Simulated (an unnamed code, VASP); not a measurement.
# One calculation of SrO, two programs

The input INCAR:

```
PREC = Accurate
ENCUT = 600
EDIFF = 1E-6
ISMEAR = 1
SIGMA = 0.36
LREAL = F
LASPH = T
NELM = 120
ALGO = Normal
ISIF = 2
LWAVE = F
LCHARG = F
GGA = PS
NBANDS = 24
GGA_COMPAT = F
```

KPOINTS

```
regular mesh
0
Gamma
  6 6 4
```

The input POSCAR:

```
SrO
1.0
    4.2700309501      0.0000000000      0.0000000000
   -2.1350154750      3.6979552777      0.0000000000
    0.0000000000      0.0000000000      5.1444468281
Sr O
2 2
Direct
    0.3333333333      0.6666666667     -0.0625000000
    0.6666666667      0.3333333333      0.4375000000
    0.3333333333      0.6666666667      0.4375000000
    0.6666666667      0.3333333333      0.9375000000
```

Input for the unnamed code:

```yaml
crystal:
  lattice:
    - [4.2700309501, 0.0, 0.0]
    - [-2.135015475, 3.6979552777, 0.0]
    - [0.0, 0.0, 5.1444468281]
  atoms:
    - { symbol: Sr, position: [0.3333333333, 0.6666666667, -0.0625] }
    - { symbol: Sr, position: [0.6666666667, 0.3333333333, 0.4375] }
    - { symbol: O, position: [0.3333333333, 0.6666666667, 0.4375] }
    - { symbol: O, position: [0.6666666667, 0.3333333333, 0.9375] }
kpoints:
  mp_grid: { grid: [6, 6, 4] }
hamiltonian:
  xc: pbesol
scf:
  occupations: { method: cold, width: 0.5 }
  n_extra_bands: 5
output:
  forces: true
  stress: true
  eigenvalues: true
```

Alike in both runs: task single point; functional PBEsol; k mesh 6 × 6 × 4; no spin polarisation.

|  | VASP | unnamed code |
| --- | --- | --- |
| version | VASP 6.6.1 | unnamed code |
| potentials or method | VASP PAW PBE potentials, release 64 (Sr_sv, O) | plane waves |
| plane-wave cutoff (eV) | 600 | 420 |
| occupations | methfessel-paxton of order 1, width 0.36 eV | cold, width 0.5 eV |
| valence electrons in the cell | 32 | 32 |

|  | VASP | unnamed code | unnamed code less VASP |
| --- | --- | --- | --- |
| pressure (GPa) | -1.2 | -1.7 | -0.41 |
| traceless stress, the component that is largest in VASP (GPa) | -0.31 | -0.03 | +0.281 |

VASP's potentials were made for PBE, not for PBEsol.

Cost of the runs:

- unnamed code: 0.89 s of wall time on 4 threads of an Arm Neoverse V1, started by `dft run input.yaml --threads 4 --pin off --max-ram 3686MiB --backend cpu --events-out ev --progress --plain --runs-dir out`.

Each run was timed once on a host shared with other jobs, which can slow it. A run may also have computed things that aren't shown. The unnamed code was a development build.
